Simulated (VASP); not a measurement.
# Tb2GeO (I-4m2) in VASP: notebook

Runs on Tb2GeO. Level: PBE. Tasks: single point, relaxation of cell and atoms.

All numbers are computed with VASP 6.6.1; they aren't measurements. Logs are shortened: lines on timing, memory, paths and dates and some standing lists are left out, and cuts for length are marked.

## (1) The cell of the first run

Symmetry: I-4m2, No. 119, tetragonal system. Conventional cell: a = 5.841 Å, b = 5.841 Å, c = 5.208 Å, α = 90.00°, β = 90.00°, γ = 90.00°. Tb (site symmetry -4m2) has 2 Ge at 2.60 Å and 4 Tb at 3.20 Å and 4 O at 3.20 Å within 3.4 Å. Within 3.4 Å of Tb (site symmetry -4m2) lie 2 O at 2.60 Å and 4 Tb at 3.20 Å and 4 Ge at 3.20 Å. Within 3.4 Å of Ge (site symmetry -4m2) lie 6 Tb at 2.60 to 3.20 Å and 4 O at 3.20 Å. Within 3.4 Å of O (site symmetry -4m2) lie 6 Tb at 2.60 to 3.20 Å and 4 Ge at 3.20 Å.

The cell was built from a structure type or drawn by symmetry, and may not be a known phase.

## (2) Single point, PBE

Contents of INCAR:

```
SYSTEM = Tb2GeO
PREC = Accurate
ENCUT = 600
EDIFF = 1E-6
ISMEAR = 0
SIGMA = 0.15
LREAL = .FALSE.
LASPH = .TRUE.
NELM = 200
ALGO = Normal
ISIF = 2
LWAVE = .FALSE.
LCHARG = .FALSE.
GGA = PE
NBANDS = 27
GGA_COMPAT = .FALSE.
LMAXMIX = 6
```

Contents of KPOINTS:

```
Automatic mesh
0
G
  4 4 4
  0 0 0
```

Contents of POSCAR:

```
Tb2GeO
1.0
   -2.9205209669      2.9205209669      2.6042312952
    2.9205209669     -2.9205209669      2.6042312952
    2.9205209669      2.9205209669     -2.6042312952
Tb Ge O
2 1 1
Direct
    0.5000000000      0.5000000000      0.0000000000
    0.2500000000      0.7500000000      0.5000000000
    0.0000000000      0.0000000000      0.0000000000
    0.7500000000      0.2500000000      0.5000000000
```

Potentials or basis: VASP PAW PBE potentials, release 64 (Tb_3, Ge_d, O), 4f in core.

Command:

```bash
$ cat potpaw_PBE.64/Tb_3/POTCAR potpaw_PBE.64/Ge_d/POTCAR potpaw_PBE.64/O/POTCAR > POTCAR
$ mpirun -np 1 vasp_std > vasp.out
```

OUTCAR:

```text
SYSTEM = Tb2GeO
   PREC = Accurate
   ENCUT = 600
   EDIFF = 1E-6
   ISMEAR = 0
   LREAL = .FALSE.
   LASPH = .TRUE.
   NELM = 200
   ISIF = 2
   GGA = PE

 ion  position               nearest neighbor table
   1  0.500  0.500  0.000-   3 2.60   3 2.60   2 3.20   2 3.20   2 3.20   2 3.20
   2  0.250  0.750  0.500-   4 2.60   4 2.60   1 3.20   3 3.20   3 3.20   1 3.20   3 3.20   3 3.20
                             1 3.20   1 3.20
   3  0.000  0.000  0.000-   1 2.60   1 2.60   2 3.20   2 3.20   2 3.20   2 3.20
   4  0.750  0.250  0.500-   2 2.60   2 2.60

  LATTYP: Found a body centered tetragonal cell.
 ALAT       =     5.8410419338
 C/A-ratio  =     0.8917009413

  Lattice vectors:

 A1 = (  -2.9205209669,   2.9205209669,   2.6042312952)
 A2 = (   2.9205209669,  -2.9205209669,   2.6042312952)
 A3 = (   2.9205209669,   2.9205209669,  -2.6042312952)

Analysis of symmetry for initial positions (statically):
=====================================================================
 Subroutine PRICEL returns:
 Original cell was already a primitive cell.

 Routine SETGRP: Setting up the symmetry group for a
 body centered tetragonal supercell.

 Subroutine GETGRP returns: Found  8 space group operations
 (whereof  8 operations were pure point group operations)
 out of a pool of 16 trial point group operations.

The static configuration has the point symmetry D_2d.

Analysis of symmetry for dynamics (positions and initial velocities):
=====================================================================
 Subroutine PRICEL returns:
 Original cell was already a primitive cell.

 Routine SETGRP: Setting up the symmetry group for a
 body centered tetragonal supercell.

 Subroutine GETGRP returns: Found  8 space group operations
 (whereof  8 operations were pure point group operations)
 out of a pool of 16 trial point group operations.

The dynamic configuration has the point symmetry D_2d.

 Subroutine INISYM returns: Found  8 space group operations
 (whereof  8 operations are pure point group operations),
 and found     1 'primitive' translations

----------------------------------------------------------------------------------------

                                     Primitive cell

  volume of cell :      88.8506

  direct lattice vectors                    reciprocal lattice vectors
    -2.920520967  2.920520967  2.604231295     0.000000000  0.171202332  0.191995235
     2.920520967 -2.920520967  2.604231295     0.171202332  0.000000000  0.191995235
     2.920520967  2.920520967 -2.604231295     0.171202332  0.171202332  0.000000000

  length of vectors
     4.882715031  4.882715031  4.882715031     0.257239983  0.257239983  0.242116660

  position of ions in fractional coordinates (direct lattice)
     0.500000000  0.500000000  0.000000000
     0.250000000  0.750000000  0.500000000
     0.000000000  0.000000000  0.000000000
     0.750000000  0.250000000  0.500000000

  ion indices of the primitive-cell ions
   primitive index   ion index
                 1           1
                 2           2
                 3           3
                 4           4

----------------------------------------------------------------------------------------

 KPOINTS: Automatic mesh

Automatic generation of k-mesh.
 Grid dimensions read from file:
 generate k-points for:    4    4    4

 Generating k-lattice:

  Cartesian coordinates                     Fractional coordinates (reciprocal lattice)
     0.000000000  0.042800583  0.047998809     0.250000000  0.000000000  0.000000000
     0.042800583  0.000000000  0.047998809     0.000000000  0.250000000  0.000000000
     0.042800583  0.042800583  0.000000000     0.000000000  0.000000000  0.250000000

  Length of vectors
     0.064309996  0.064309996  0.060529165

  Shift w.r.t. Gamma in fractional coordinates (k-lattice)
     0.000000000  0.000000000  0.000000000

 Subroutine IBZKPT returns following result:
 ===========================================

 Found     13 irreducible k-points:

 Following reciprocal coordinates:
            Coordinates               Weight
  0.000000  0.000000  0.000000      1.000000
  0.250000  0.000000 -0.000000      8.000000
  0.500000  0.000000 -0.000000      4.000000
  0.250000  0.250000 -0.000000      8.000000
  0.500000  0.250000 -0.000000     16.000000
 -0.250000  0.250000  0.000000      4.000000
  0.500000  0.500000 -0.000000      2.000000
  0.250000  0.250000  0.250000      2.000000
 -0.250000  0.250000  0.250000      4.000000
  0.500000  0.500000  0.250000      4.000000
 -0.250000  0.500000  0.250000      8.000000
 -0.250000 -0.250000  0.250000      2.000000
  0.500000  0.500000  0.500000      1.000000
   k-points           NKPTS =     13   k-points in BZ     NKDIM =     13   number of bands    NBANDS=     27
   number of dos      NEDOS =    301   number of ions     NIONS =      4
   total plane-waves  NPLWV =  64000
   dimension x,y,z NGX =    40 NGY =   40 NGZ =   40
   dimension x,y,z NGXF=    80 NGYF=   80 NGZF=   80
   ions per type =               2   1   1
   NGX,Y,Z   is equivalent  to a cutoff of  13.62, 13.62, 13.62 a.u.
   NGXF,Y,Z  is equivalent  to a cutoff of  27.24, 27.24, 27.24 a.u.
 SYSTEM =  Tb2GeO
   PREC   = accura    normal or accurate (medium, high low for compatibility)
   ISTART =      0    job   : 0-new  1-cont  2-samecut
   ICHARG =      2    charge: 1-file 2-atom 10-const
   ISPIN  =      1    spin polarized calculation?
   LNONCOLLINEAR =      F non collinear calculations
   LSORBIT =      F    spin-orbit coupling
   LASPH  =      T    aspherical Exc in radial PAW
   ENCUT  =  600.0 eV  44.10 Ry    6.64 a.u.   9.75  9.75  9.75*2*pi/ulx,y,z
   NELM   =    200;   NELMIN=  2; NELMDL= -5     # of ELM steps
   EDIFF  = 0.1E-05   stopping-criterion for ELM
   LREAL  =      F    real-space projection
   EDIFFG = 0.1E-04   stopping-criterion for IOM
   NSW    =      0    number of steps for IOM
   IBRION =     -1    ionic relax: 0-MD 1-quasi-New 2-CG
   NFREE  =      0    steps in history (QN), initial steepest desc. (CG)
   ISIF   =      2    stress and relaxation
   ISYM   =      2    0-nonsym 1-usesym 2-fastsym
   POTIM  = 0.5000    time-step for ionic-motion
   TEBEG  =    0.0;   TEEND  =   0.0 temperature during run
   PSTRESS=    0.0 pullay stress
   NELECT =      38.0000    total number of electrons
   NUPDOWN=      -1.0000    fix difference up-down
   EMIN   =  10.00;   EMAX   =-10.00  energy-range for DOS
   EFERMI =   0.00;   METHOD = LEGACY
   ISMEAR =     0;   SIGMA  =   0.15  broadening in eV -4-tet -1-fermi 0-gaus
   EFERMI_NEDOS =   21; number of points for ismear=-14 and -15
   IALGO  =     38    algorithm
   IMIX   =      4    mixing-type and parameters
     AMIX     =   0.40;   BMIX     =  1.00
     AMIX_MAG =   1.60;   BMIX_MAG =  1.00
  volume/ion in A,a.u.               =      22.21       149.90
  Fermi-wavevector in a.u.,A,eV,Ry     =   1.233434  2.330853 20.699356  1.521360
  Thomas-Fermi vector in A             =   2.368165
   LORBIT       =      0    0 simple, 1 ext, 2 COOP (PROOUT), +10 PAW based schemes
   GGA     = PE    functional components
   LHFCALC =     F    Hartree Fock is set to
   AEXX    =    0.0000 exact exchange contribution
   IVDW    =     0    specifies the selected vdW correction
   LEPSILON=     F    determine dielectric tensor
   LRPA    =     F    only Hartree local field effects (RPA)
 non-spin polarized calculation
 Gauss-broadening in eV      SIGMA  =   0.15
  energy-cutoff  :      600.00
  volume of cell :       88.85
 maximum number of plane-waves:      2994
   NGX = 19   NGY = 19   NGZ = 19

 number of electron      38.0000008 magnetization

 Free energy of the ion-electron system (eV)
  ---------------------------------------------------
  ext. energy  EPLUGINS =         0.00000000
  ---------------------------------------------------
  free energy    TOTEN  =       -20.11812182 eV

  energy without entropy =      -20.10322782  energy(sigma->0) =      -20.11067482

 E-fermi :   3.8771     XC(G=0): -10.2349

 val. band max:        3.8363197514   @ k =  -0.2500   0.2500   0.2500
 cond. band min:       4.0472282187   @ k =   0.5000   0.5000   0.5000
 fundamental gap:      0.2109084673
 Fermi energy:         3.8770843413

 k-point     1 :       0.0000    0.0000    0.0000
  band No.  band energies     occupation
      1     -19.9880      2.00000
      2     -19.9586      2.00000
      3     -19.9586      2.00000
      4     -19.9512      2.00000
      5     -19.9396      2.00000
      6     -19.5303      2.00000
[... 19 lines left out ...]
     26       7.9606      0.00000
     27       7.9606      0.00000

 k-point     2 :       0.2500    0.0000   -0.0000
  band No.  band energies     occupation
      1     -20.1310      2.00000
      2     -19.9790      2.00000
      3     -19.9708      2.00000
      4     -19.9511      2.00000
      5     -19.9395      2.00000
      6     -19.5353      2.00000
[... 19 lines left out ...]
     26       8.0329      0.00000
     27       8.7580      0.00000

 k-point     3 :       0.5000    0.0000   -0.0000
  band No.  band energies     occupation
      1     -20.2460      2.00000
      2     -19.9991      2.00000
      3     -19.9726      2.00000
      4     -19.9527      2.00000
      5     -19.9393      2.00000
      6     -19.5399      2.00000
[... 19 lines left out ...]
     26       8.4030      0.00000
     27       8.8506      0.00000

 k-point     4 :       0.2500    0.2500   -0.0000
  band No.  band energies     occupation
      1     -20.2463      2.00000
      2     -19.9880      2.00000
      3     -19.9845      2.00000
      4     -19.9509      2.00000
      5     -19.9393      2.00000
      6     -19.5242      2.00000
[... 19 lines left out ...]
     26       8.5470      0.00000
     27       9.0017      0.00000
[... 186 lines left out ...]
      4     -19.9483      2.00000
      5     -19.9390      2.00000
      6     -19.5962      2.00000
[... 19 lines left out ...]
     26       7.7096      0.00000
     27       8.4973      0.00000

 k-point    12 :      -0.2500   -0.2500    0.2500
  band No.  band energies     occupation
      1     -20.2410      2.00000
      2     -19.9989      2.00000
      3     -19.9989      2.00000
      4     -19.9492      2.00000
      5     -19.9391      2.00000
      6     -19.5441      2.00000
[... 19 lines left out ...]
     26       8.5160      0.00000
     27       9.4164      0.00000

 k-point    13 :       0.5000    0.5000    0.5000
  band No.  band energies     occupation
      1     -19.9895      2.00000
      2     -19.9560      2.00000
      3     -19.9560      2.00000
      4     -19.9460      2.00000
      5     -19.9387      2.00000
      6     -19.6549      2.00000
[... 19 lines left out ...]
     26       7.1384      0.00000
     27       7.1384      0.00000

------------------------ aborting loop because EDIFF is reached ----------------------------------------

  FORCE on cell =-STRESS in cart. coord.  units (eV):
  Direction    XX          YY          ZZ          XY          YZ          ZX
  --------------------------------------------------------------------------------------
  -------------------------------------------------------------------------------------
  Total        0.1355890      0.1355890      0.0051290      0.0000000      0.0000000      0.0000000
  in kB        2.4449772      2.4449772      0.0924876      0.0000000      0.0000000      0.0000000
  external PRESSURE =       1.6608140 kB  Pullay stress =       0.0000000 kB

 VOLUME and BASIS-vectors are now :
 -----------------------------------------------------------------------------
  energy-cutoff  :      600.00
  volume of cell :       88.85
      direct lattice vectors                 reciprocal lattice vectors
    -2.920520967  2.920520967  2.604231295     0.000000000  0.171202332  0.191995235
     2.920520967 -2.920520967  2.604231295     0.171202332  0.000000000  0.191995235
     2.920520967  2.920520967 -2.604231295     0.171202332  0.171202332  0.000000000

 POSITION                                       TOTAL-FORCE (eV/Angst)
 -----------------------------------------------------------------------------------
      0.00000      0.00000      2.60423        -0.000000      0.000000     -0.000000
      2.92052      0.00000      1.30212        -0.000000      0.000000     -0.000000
      0.00000      0.00000      0.00000         0.000000     -0.000000      0.000000
      0.00000      2.92052      1.30212         0.000000      0.000000     -0.000000
 -----------------------------------------------------------------------------------
    total drift:                                0.000000     -0.000000      0.000000

  FREE ENERGIE OF THE ION-ELECTRON SYSTEM (eV)
  ---------------------------------------------------
  free  energy   TOTEN  =       -20.1181218215 eV

  energy  without entropy=      -20.1032278207  energy(sigma->0) =      -20.11067482
```

Run time: 18 s. Hardware: 1 thread of Intel Xeon 6975P-C (Granite Rapids), shared host; peak memory 0.25 GiB.

What came out:

- Free energy: -20.1181 eV
- Pressure: 0.2 GPa
- Band gap on the k mesh: zero (bands 19 and 20 overlap by 0.69 eV)

Caveat: the k points lie up to 0.40 Å⁻¹ apart, too coarse for converged energies and pressures of a metal; spin-orbit coupling is left out, which moves the levels of the heavy elements; the 4f electrons are frozen in the core, so they carry no moment and show no levels; the run has no spin polarisation. With open d or f shells a metallic result of PBE can be an artefact of self-interaction; +U or a hybrid may open a gap.

## (3) Relaxation of cell and atoms, PBE

This run uses another cell than the first one, of 19.67 Å³/atom.

Contents of INCAR:

```
PREC = Accurate
ENCUT = 600
EDIFF = 1E-7
ISMEAR = 0
SIGMA = 0.15
LREAL = False
LASPH = True
NELM = 200
ALGO = Normal
ISIF = 3
LWAVE = False
LCHARG = False
GGA = PE
IBRION = 2
NSW = 36
EDIFFG = -0.08
GGA_COMPAT = False
NELMIN = 4
LMAXMIX = 6
```

Contents of KPOINTS:

```
Automatic mesh
0
Gamma
  4 4 4
```

Contents of POSCAR:

```
Tb2GeO
1.0
   -2.7150816600      2.7150816600      2.6678589900
    2.7150816600     -2.7150816600      2.6678589900
    2.7150816600      2.7150816600     -2.6678589900
Tb Ge O
2 1 1
Direct
    0.5000000000      0.5000000000      0.0000000000
    0.2500000000      0.7500000000      0.5000000000
    0.0000000000      0.0000000000      0.0000000000
    0.7500000000      0.2500000000      0.5000000000
```

Potentials or basis: VASP PAW PBE potentials, release 64 (Tb_3, Ge_d, O), 4f in core.

Command:

```bash
$ cat potpaw_PBE.64/Tb_3/POTCAR potpaw_PBE.64/Ge_d/POTCAR potpaw_PBE.64/O/POTCAR > POTCAR
$ mpirun -np 1 vasp_std > vasp.out
```

It took 88 s on 1 thread of Intel Xeon 6975P-C (Granite Rapids), shared host; peak memory 0.26 GiB.

The run converged. Its results:

| Item | Value |
| --- | --- |
| Free energy | -20.1152 eV |
| Relaxed volume | 22.35 Å³/atom |
| Relaxed cell | a = 4.894 Å, b = 4.894 Å, c = 4.894 Å, α = 106.41°, β = 106.41°, γ = 115.78° |
| Space group after relaxing (to 0.1 Å) | I-4m2 (No. 119) |
| Energy gained by relaxing | 50.4 meV/atom |
| Ionic steps | 5 |
| Pressure after relaxing | 0.0 GPa |
| Band gap on the k mesh | zero (bands 19 and 20 overlap by 0.66 eV) |

Step by step:
```
step  energy change (eV)  largest force (eV/Å)  pressure (GPa)  volume (Å³)
   1              0.0000                0.0000            4.39        78.67
   2             -0.1134                0.0000           -0.14        84.95
   3             -0.1182                0.0000           -1.27        86.89
   4             -0.1970                0.0000           -0.32        88.90
   5             -0.2015                0.0000            0.02        89.41
```

Final structure:
```yaml
crystal:
  lattice:
    - [-2.93119, 2.93119, 2.60151]
    - [2.93119, -2.93119, 2.60151]
    - [2.93119, 2.93119, -2.60151]
  atoms:
    - { symbol: Tb, position: [0.50000, 0.50000, 0.00000] }
    - { symbol: Tb, position: [0.25000, 0.75000, 0.50000] }
    - { symbol: Ge, position: [0.00000, 0.00000, 0.00000] }
    - { symbol: O, position: [0.75000, 0.25000, 0.50000] }
```

Levels at points of the mesh, in eV from the Fermi level:
```csv
k point,band 17,band 18,band 19,band 20,band 21,band 22
"(0.00, 0.00, 0.00)",-1.27,-0.59,-0.50,-0.50,-0.36,1.39
"(0.50, 0.00, 0.00)",-2.21,-1.78,-0.58,0.68,1.29,1.39
"(0.50, 0.50, 0.00)",-2.40,-0.72,-0.20,0.30,0.84,1.23
"(0.50, 0.50, 0.50)",-0.95,0.16,0.16,0.92,1.18,1.87
```

Caveat: the k points lie up to 0.40 Å⁻¹ apart in the final cell, too coarse for converged energies and pressures of a metal; spin-orbit coupling is left out, which moves the levels of the heavy elements; the 4f electrons are frozen in the core, so they carry no moment and show no levels; the run has no spin polarisation.
